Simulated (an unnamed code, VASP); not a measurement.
# One calculation of LiCl, two programs

```
Li Cl
1.0
     0.00000    2.55371    2.55371
     2.55371    0.00000    2.55371
     2.55371    2.55371    0.00000
Li Cl
1 1
Direct
  0.00000 0.00000 0.00000
  0.50000 0.50000 0.50000
```

Alike in both runs: task single point; functional LDA; k mesh 8 × 8 × 8; occupations gaussian, width 0.02 eV; no spin polarisation.

|  | VASP | unnamed code |
| --- | --- | --- |
| version | VASP 6.6.1 | unnamed code |
| potentials or method | VASP PAW LDA potentials, release 64 (Li_sv, Cl) | scalar-relativistic, plane waves, PAW |
| plane-wave cutoff (eV) | 750 | 420 |
| valence electrons in the cell | 10 | 10 |

|  | VASP | unnamed code | unnamed code less VASP |
| --- | --- | --- | --- |
| gap on the k mesh at the Fermi level (eV) | 6.07 | 6.06 | -0.012 |
| least direct gap on the mesh (eV) | 6.07 | 6.06 | -0.012 |
| pressure (GPa) | -3.0 | -2.9 | +0.06 |

LDA's correlation is that of Perdew and Zunger in VASP and of Perdew and Wang (1992) in the unnamed code.

How long it took:

|  | VASP | unnamed code |
| --- | --- | --- |
| wall time | not given | 2.5 s |
| run on | 1 core | 1 thread |
| processor | Intel Xeon 8259CL | not recorded |
| launch command | `mpirun -np 1 vasp_std > vasp.out` | `dft run input.yaml --threads 1 --pin off --max-ram 1331MiB --backend cpu --events-out ev --progress --plain --runs-dir out` |

Each time is that of a single run on a shared host, so it is rough. A time includes anything else that the run computed. The unnamed code was a development build. These times show the scale of the cost.
